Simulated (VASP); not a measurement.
# SnSe2 in VASP: notebook

Aim: see how the results for SnSe2 move with the level of theory and the settings. Levels: PBE, r2SCAN. Tasks: single point.

All numbers are computed with VASP 6.6.1; they aren't measurements. Logs are shortened: lines on timing, memory, paths and dates and some standing lists are left out, and cuts for length are marked.

### 1 The cell of the first run

The cell holds a slab with vacuum, 3 atoms: a = 3.835 Å, b = 3.835 Å, c = 30.065 Å, α = 90.00°, β = 90.00°, γ = 120.00°.

### 2 Single point, PBE

File INCAR:

```
SYSTEM = SnSe2
ALGO = Normal ; DIPOL = 0.5 0.5 0.299
EDIFF = 1E-6 ; ENCUT = 520
GGA = PE ; IDIPOL = 3
ISIF = 2 ; ISMEAR = 0
LASPH = .TRUE. ; LCHARG = .FALSE.
LDIPOL = .TRUE. ; LREAL = .FALSE.
LWAVE = .FALSE. ; NBANDS = 20
NELM = 80 ; PREC = Accurate
SIGMA = 0.01
```

File KPOINTS:

```
k-points
0
G
  12 12 1
  0 0 0
```

File POSCAR:

```
SnSe2
1.0
    3.8351924879      0.0000000000      0.0000000000
   -1.9175962440      3.3213741229      0.0000000000
    0.0000000000      0.0000000000     30.0650267632
Sn Se
1 2
Direct
    0.0000000000      0.0000000000      0.2993511388
    0.3333333333      0.6666666667      0.3516920288
    0.6666666667      0.3333333333      0.2470102488
```

Potentials or basis: VASP PAW PBE potentials, release 64 (Sn_d, Se).

Launch:

```console
$ cat potpaw_PBE.64/Sn_d/POTCAR potpaw_PBE.64/Se/POTCAR > POTCAR
$ mpirun -np 1 vasp_std > vasp.out
```

OUTCAR:

```text
SYSTEM = SnSe2
   EDIFF = 1E-6
   ENCUT = 520
   GGA = PE
   ISIF = 2
   ISMEAR = 0
   LASPH = .TRUE.
   LREAL = .FALSE.
   NELM = 80
   PREC = Accurate

 ion  position               nearest neighbor table
   1  0.000  0.000  0.299-   3 2.72   2 2.72   3 2.72   2 2.72   3 2.72   2 2.72
   2  0.333  0.667  0.352-   1 2.72   1 2.72   1 2.72
   3  0.667  0.333  0.247-   1 2.72   1 2.72   1 2.72

  LATTYP: Found a hexagonal cell.
 ALAT       =     3.8351924879
 C/A-ratio  =     7.8392484492

  Lattice vectors:

 A1 = (   3.8351924879,   0.0000000000,   0.0000000000)
 A2 = (  -1.9175962440,   3.3213741229,   0.0000000000)
 A3 = (   0.0000000000,   0.0000000000,  30.0650267632)

Analysis of symmetry for initial positions (statically):
=====================================================================
 Subroutine PRICEL returns:
 Original cell was already a primitive cell.

 Routine SETGRP: Setting up the symmetry group for a
 hexagonal supercell.

 Subroutine GETGRP returns: Found 12 space group operations
 (whereof  6 operations were pure point group operations)
 out of a pool of 24 trial point group operations.

The static configuration has the point symmetry C_3v.
 The point group associated with its full space group is D_3d.

Analysis of symmetry for dynamics (positions and initial velocities):
=====================================================================
 Subroutine PRICEL returns:
 Original cell was already a primitive cell.

 Routine SETGRP: Setting up the symmetry group for a
 hexagonal supercell.

 Subroutine GETGRP returns: Found 12 space group operations
 (whereof  6 operations were pure point group operations)
 out of a pool of 24 trial point group operations.

The dynamic configuration has the point symmetry C_3v.
 The point group associated with its full space group is D_3d.

 Subroutine INISYM returns: Found 12 space group operations
 (whereof  6 operations are pure point group operations),
 and found     1 'primitive' translations

----------------------------------------------------------------------------------------

                                     Primitive cell

  volume of cell :     382.9716

  direct lattice vectors                    reciprocal lattice vectors
     3.835192488  0.000000000  0.000000000     0.260743106  0.150540102  0.000000000
    -1.917596244  3.321374123  0.000000000     0.000000000  0.301080204  0.000000000
     0.000000000  0.000000000 30.065026763     0.000000000  0.000000000  0.033261238

  length of vectors
     3.835192488  3.835192488 30.065026763     0.301080204  0.301080204  0.033261238

  position of ions in fractional coordinates (direct lattice)
     0.000000000  0.000000000  0.299351139
     0.333333333  0.666666667  0.351692029
     0.666666667  0.333333333  0.247010249

  ion indices of the primitive-cell ions
   primitive index   ion index
                 1           1
                 2           2
                 3           3

----------------------------------------------------------------------------------------

 KPOINTS: k-points

Automatic generation of k-mesh.
 Grid dimensions read from file:
 generate k-points for:   12   12    1

 Generating k-lattice:

  Cartesian coordinates                     Fractional coordinates (reciprocal lattice)
     0.021728592  0.012545009  0.000000000     0.083333333  0.000000000  0.000000000
     0.000000000  0.025090017  0.000000000     0.000000000  0.083333333  0.000000000
     0.000000000  0.000000000  0.033261238     0.000000000  0.000000000  1.000000000

  Length of vectors
     0.025090017  0.025090017  0.033261238

  Shift w.r.t. Gamma in fractional coordinates (k-lattice)
     0.000000000  0.000000000  0.000000000

 Subroutine IBZKPT returns following result:
 ===========================================

 Found     19 irreducible k-points:

 Following reciprocal coordinates:
            Coordinates               Weight
  0.000000  0.000000  0.000000      1.000000
  0.083333  0.000000  0.000000      6.000000
  0.166667  0.000000  0.000000      6.000000
  0.250000  0.000000  0.000000      6.000000
  0.333333 -0.000000  0.000000      6.000000
  0.416667 -0.000000  0.000000      6.000000
[... 11 lines left out ...]
  0.333333  0.250000  0.000000     12.000000
  0.333333  0.333333  0.000000      2.000000
   k-points           NKPTS =     19   k-points in BZ     NKDIM =     19   number of bands    NBANDS=     20
   number of dos      NEDOS =    301   number of ions     NIONS =      3
   total plane-waves  NPLWV = 201600
   dimension x,y,z NGX =    30 NGY =   30 NGZ =  224
   dimension x,y,z NGXF=    60 NGYF=   60 NGZF=  448
   ions per type =               1   2
   NGX,Y,Z   is equivalent  to a cutoff of  13.00, 13.00, 12.39 a.u.
   NGXF,Y,Z  is equivalent  to a cutoff of  26.01, 26.01, 24.77 a.u.
 SYSTEM =  SnSe2
   PREC   = accura    normal or accurate (medium, high low for compatibility)
   ISTART =      0    job   : 0-new  1-cont  2-samecut
   ICHARG =      2    charge: 1-file 2-atom 10-const
   ISPIN  =      1    spin polarized calculation?
   LNONCOLLINEAR =      F non collinear calculations
   LSORBIT =      F    spin-orbit coupling
   LASPH  =      T    aspherical Exc in radial PAW
   ENCUT  =  520.0 eV  38.22 Ry    6.18 a.u.   7.13  7.13 55.90*2*pi/ulx,y,z
   NELM   =     80;   NELMIN=  2; NELMDL= -5     # of ELM steps
   EDIFF  = 0.1E-05   stopping-criterion for ELM
   LREAL  =      F    real-space projection
   EDIFFG = 0.1E-04   stopping-criterion for IOM
   NSW    =      0    number of steps for IOM
   IBRION =     -1    ionic relax: 0-MD 1-quasi-New 2-CG
   NFREE  =      0    steps in history (QN), initial steepest desc. (CG)
   ISIF   =      2    stress and relaxation
   ISYM   =      2    0-nonsym 1-usesym 2-fastsym
   POTIM  = 0.5000    time-step for ionic-motion
   TEBEG  =    0.0;   TEEND  =   0.0 temperature during run
   PSTRESS=    0.0 pullay stress
   NELECT =      26.0000    total number of electrons
   NUPDOWN=      -1.0000    fix difference up-down
   EMIN   =  10.00;   EMAX   =-10.00  energy-range for DOS
   EFERMI =   0.00;   METHOD = LEGACY
   ISMEAR =     0;   SIGMA  =   0.01  broadening in eV -4-tet -1-fermi 0-gaus
   EFERMI_NEDOS =   21; number of points for ismear=-14 and -15
   IALGO  =     38    algorithm
   IMIX   =      4    mixing-type and parameters
     AMIX     =   0.40;   BMIX     =  1.00
     AMIX_MAG =   1.60;   BMIX_MAG =  1.00
  volume/ion in A,a.u.               =     127.66       861.47
  Fermi-wavevector in a.u.,A,eV,Ry     =   0.667847  1.262048  6.068468  0.446020
  Thomas-Fermi vector in A             =   1.742579
   LORBIT       =      0    0 simple, 1 ext, 2 COOP (PROOUT), +10 PAW based schemes
   GGA     = PE    functional components
   LHFCALC =     F    Hartree Fock is set to
   AEXX    =    0.0000 exact exchange contribution
   IVDW    =     0    specifies the selected vdW correction
   LEPSILON=     F    determine dielectric tensor
   LRPA    =     F    only Hartree local field effects (RPA)
 non-spin polarized calculation
 Gauss-broadening in eV      SIGMA  =   0.01
  energy-cutoff  :      520.00
  volume of cell :      382.97
 maximum number of plane-waves:     10395
 NGX is ok and might be reduce to    30
   NGX = 15   NGY = 15   NGZ =111

 dipolmoment           0.000000      0.000000     -0.000003 electrons x Angstroem

 number of electron      26.0000001 magnetization

 dipolmoment           0.000000      0.000000      0.000008 electrons x Angstroem

 Free energy of the ion-electron system (eV)
  ---------------------------------------------------
  ext. energy  EPLUGINS =         0.00000000
  ---------------------------------------------------
  free energy    TOTEN  =       -11.84845343 eV

  energy without entropy =      -11.84845343  energy(sigma->0) =      -11.84845343

 E-fermi :  -3.8988     XC(G=0):  -2.2896

 val. band max:       -4.0149409888   @ k =   0.1667   0.0000   0.0000
 cond. band min:      -3.1653451387   @ k =   0.5000   0.0000   0.0000
 fundamental gap:      0.8495958501
 Fermi energy:        -3.8988397383

 k-point     1 :       0.0000    0.0000    0.0000
  band No.  band energies     occupation
      1     -25.1343      2.00000
      2     -25.1343      2.00000
      3     -25.0972      2.00000
      4     -25.0867      2.00000
      5     -25.0867      2.00000
      6     -17.5220      2.00000
[... 12 lines left out ...]
     19       1.6619      0.00000
     20       2.0991      0.00000

 k-point     2 :       0.0833    0.0000    0.0000
  band No.  band energies     occupation
      1     -25.1370      2.00000
      2     -25.1317      2.00000
      3     -25.0954      2.00000
      4     -25.0884      2.00000
      5     -25.0865      2.00000
      6     -17.4556      2.00000
[... 12 lines left out ...]
     19       1.8121      0.00000
     20       2.2063      0.00000

 k-point     3 :       0.1667    0.0000    0.0000
  band No.  band energies     occupation
      1     -25.1451      2.00000
      2     -25.1255      2.00000
      3     -25.0940      2.00000
      4     -25.0887      2.00000
      5     -25.0854      2.00000
      6     -17.2612      2.00000
[... 12 lines left out ...]
     19       2.2116      0.00000
     20       2.5146      0.00000

 k-point     4 :       0.2500    0.0000    0.0000
  band No.  band energies     occupation
      1     -25.1574      2.00000
      2     -25.1188      2.00000
      3     -25.0992      2.00000
      4     -25.0819      2.00000
      5     -25.0810      2.00000
      6     -16.9555      2.00000
[... 12 lines left out ...]
     19       2.7483      0.00000
     20       2.8881      0.00000

 k-point     5 :       0.3333   -0.0000    0.0000
  band No.  band energies     occupation
      1     -25.1704      2.00000
      2     -25.1147      2.00000
      3     -25.1041      2.00000
      4     -25.0758      2.00000
      5     -25.0727      2.00000
      6     -16.5758      2.00000
[... 12 lines left out ...]
     19       2.9487      0.00000
     20       3.3839      0.00000

 k-point     6 :       0.4167   -0.0000    0.0000
  band No.  band energies     occupation
      1     -25.1803      2.00000
      2     -25.1133      2.00000
      3     -25.1074      2.00000
      4     -25.0698      2.00000
      5     -25.0666      2.00000
      6     -16.1994      2.00000
[... 12 lines left out ...]
     19       3.6662      0.00000
     20       4.1313      0.00000

 k-point     7 :       0.5000    0.0000    0.0000
  band No.  band energies     occupation
      1     -25.1839      2.00000
      2     -25.1130      2.00000
      3     -25.1086      2.00000
      4     -25.0673      2.00000
      5     -25.0644      2.00000
      6     -16.0038      2.00000
[... 12 lines left out ...]
     19       4.5760      0.00000
     20       4.6297      0.00000
[... 162 lines left out ...]
 k-point    15 :       0.3333    0.1667    0.0000
  band No.  band energies     occupation
      1     -25.1703      2.00000
      2     -25.1241      2.00000
      3     -25.1009      2.00000
      4     -25.0773      2.00000
      5     -25.0650      2.00000
      6     -16.0682      2.00000
[... 12 lines left out ...]
     19       3.9345      0.00000
     20       4.3754      0.00000

 k-point    16 :       0.4167    0.1667    0.0000
  band No.  band energies     occupation
      1     -25.1724      2.00000
      2     -25.1246      2.00000
      3     -25.1016      2.00000
      4     -25.0735      2.00000
      5     -25.0656      2.00000
      6     -15.8813      2.00000
[... 12 lines left out ...]
     19       4.7652      0.00000
     20       4.7986      0.00000

 k-point    17 :       0.2500    0.2500    0.0000
  band No.  band energies     occupation
      1     -25.1637      2.00000
      2     -25.1299      2.00000
      3     -25.0962      2.00000
      4     -25.0830      2.00000
      5     -25.0651      2.00000
      6     -16.0863      2.00000
[... 12 lines left out ...]
     19       3.4727      0.00000
     20       3.9802      0.00000

 k-point    18 :       0.3333    0.2500    0.0000
  band No.  band energies     occupation
      1     -25.1614      2.00000
      2     -25.1356      2.00000
      3     -25.0942      2.00000
      4     -25.0804      2.00000
      5     -25.0663      2.00000
      6     -15.8093      2.00000
[... 12 lines left out ...]
     19       4.4491      0.00000
     20       4.5976      0.00000

 k-point    19 :       0.3333    0.3333    0.0000
  band No.  band energies     occupation
      1     -25.1489      2.00000
      2     -25.1489      2.00000
      3     -25.0863      2.00000
      4     -25.0863      2.00000
      5     -25.0675      2.00000
      6     -15.6241      2.00000
[... 12 lines left out ...]
     19       4.6959      0.00000
     20       4.6977      0.00000

------------------------ aborting loop because EDIFF is reached ----------------------------------------

 vacuum level on the upper side and lower side of the slab       (xc-potential included)        -0.006        -0.006

  FORCE on cell =-STRESS in cart. coord.  units (eV):
  Direction    XX          YY          ZZ          XY          YZ          ZX
  --------------------------------------------------------------------------------------
  -------------------------------------------------------------------------------------
  Total        0.9425815      0.9425815      0.9995538     -0.0000000      0.0000000      0.0000000
  in kB        3.9433282      3.9433282      4.1816744     -0.0000000      0.0000000      0.0000000
  external PRESSURE =       4.0227770 kB  Pullay stress =       0.0000000 kB

 VOLUME and BASIS-vectors are now :
 -----------------------------------------------------------------------------
  energy-cutoff  :      520.00
  volume of cell :      382.97
      direct lattice vectors                 reciprocal lattice vectors
     3.835192488  0.000000000  0.000000000     0.260743106  0.150540102  0.000000000
    -1.917596244  3.321374123  0.000000000     0.000000000  0.301080204  0.000000000
     0.000000000  0.000000000 30.065026763     0.000000000  0.000000000  0.033261238

 POSITION                                       TOTAL-FORCE (eV/Angst)
 -----------------------------------------------------------------------------------
      0.00000      0.00000      9.00000         0.000000      0.000000      0.000000
     -0.00000      2.21425     10.57363         0.000000      0.000000      0.321285
      1.91760      1.10712      7.42637        -0.000000      0.000000     -0.321285
 -----------------------------------------------------------------------------------
    total drift:                                0.000000      0.000000      0.000105

  FREE ENERGIE OF THE ION-ELECTRON SYSTEM (eV)
  ---------------------------------------------------
  free  energy   TOTEN  =       -11.8484534255 eV

  energy  without entropy=      -11.8484534255  energy(sigma->0) =      -11.84845343

 vacuum level on the upper side and lower side of the slab         2.027         2.027
```

It took 8.5 min on 1 thread of Intel Xeon 8259CL, shared host; peak memory 0.55 GiB.

What came out:

```
Free energy            : -11.8485 eV
Largest force          : 0.321 eV/Å
Band gap on the k mesh : 0.85 eV (least direct gap 1.16 eV)
```

Forces in eV/Å, atoms in the order of the input:
```
Sn   0.000  0.000  0.000
Se   0.000  0.000  0.321
Se   0.000  0.000 -0.321
```

Caveat: spin-orbit coupling is left out, which moves the levels of the heavy elements.

### 3 Single point, r2SCAN

POSCAR is that of step 2.

File INCAR.step1:

```
SYSTEM = SnSe2
PREC = Accurate
ENCUT = 520
ISMEAR = 0
SIGMA = 0.01
LREAL = .FALSE.
LASPH = .TRUE.
NELM = 80
LDIPOL = .TRUE.
IDIPOL = 3
DIPOL = 0.5 0.5 0.299
NBANDS = 20
GGA = PE
ALGO = Normal
EDIFF = 1E-4
LWAVE = .TRUE.
LCHARG = .FALSE.
```

File INCAR.step2:

```
SYSTEM = SnSe2
PREC = Accurate
ENCUT = 520
EDIFF = 1E-7
ISMEAR = 0
SIGMA = 0.01
LREAL = .FALSE.
LASPH = .TRUE.
NELM = 80
ALGO = Normal
ISIF = 2
LWAVE = .FALSE.
LCHARG = .FALSE.
LDIPOL = .TRUE.
IDIPOL = 3
DIPOL = 0.5 0.5 0.299
METAGGA = R2SCAN
LMIXTAU = .TRUE.
NBANDS = 20
ISTART = 1
```

File KPOINTS:

```
Automatic mesh
0
G
  12 12 1
  0 0 0
```

Potentials or basis: VASP PAW PBE potentials, release 64 (Sn_d, Se).

Launch:

```console
$ cat potpaw_PBE.64/Sn_d/POTCAR potpaw_PBE.64/Se/POTCAR > POTCAR
$ cp INCAR.step1 INCAR
$ mpirun -np 1 vasp_std > vasp.out
$ cp INCAR.step2 INCAR
$ mpirun -np 1 vasp_std > vasp.out
```

Run time: 44 min. Hardware: 1 thread of Intel Xeon 8259CL, shared host; peak memory 0.6 GiB.

It converged, with:

| Item | Value |
| --- | --- |
| Free energy | -54.5858 eV |
| Largest force | 0.013 eV/Å |
| Band gap on the k mesh | 1.14 eV (least direct gap 1.46 eV) |

Forces on the atoms (eV/Å):
```
Sn   0.000  0.000  0.000
Se   0.000  0.000  0.013
Se   0.000  0.000 -0.013
```

Levels at points of the mesh, in eV from the valence-band top:
| k point | band 11 | band 12 | band 13 | band 14 | band 15 | band 16 |
| --- | --- | --- | --- | --- | --- | --- |
| (0.00, 0.00, 0.00) | -0.50 | -0.09 | -0.09 | 2.05 | 3.64 | 5.05 |
| (0.50, 0.00, 0.00) | -2.27 | -0.66 | -0.32 | 1.14 | 4.66 | 6.08 |

Caveat: the PAW data sets were made with another functional, which shifts forces and pressure a little; spin-orbit coupling is left out, which moves the levels of the heavy elements.
